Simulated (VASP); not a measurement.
# TiTe2: single point with PBE0

TiTe2, a slab with vacuum:

```
CELL_PARAMETERS angstrom
3.76738 0.00000 0.00000
-1.88369 3.26265 0.00000
0.00000 0.00000 31.57399
ATOMIC_POSITIONS crystal
Ti 0.33333 0.66667 0.28504
Te 0.66667 0.33333 0.34085
Te 0.66667 0.33333 0.22924
```

```json
{
  "Program": "VASP 6.6.1",
  "Task": "single point",
  "Functional": "PBE0",
  "Potentials or basis": "VASP PAW PBE potentials, release 64 (Ti_sv, Te)",
  "Cutoff": "520 eV",
  "k mesh": "6 × 6 × 1",
  "Occupations": "gaussian, width 0.01 eV",
  "Spin": "no spin polarisation"
}
```

```json
{
 "Largest force": "0.269 eV/Å",
 "Band gap on the k mesh": "1.77 eV (least direct gap 2.07 eV)"
}
```

Forces on the atoms (eV/Å):
```
Ti   0.000  0.000  0.000
Te   0.000  0.000 -0.269
Te   0.000  0.000  0.269
```

Levels at points of the mesh, in eV from the valence-band top:
```csv
k point,band 8,band 9,band 10,band 11,band 12,band 13,band 14,band 15,band 16,band 17
"(0.00, 0.00, 0.00)",-0.78,-0.63,-0.63,0.00,0.00,2.85,4.26,4.26,4.72,4.72
"(0.50, 0.00, 0.00)",-3.75,-2.72,-1.41,-0.58,-0.31,1.77,3.49,4.01,4.69,4.91
```

Run time: 110 min on 1 thread of Oxide Virtual Turin-like Processor, with other jobs on the host, peak memory 0.55 GiB.

Caveat: the PAW data sets were made with another functional, which shifts forces and pressure a little; spin-orbit coupling is left out, which moves the levels of the heavy elements.
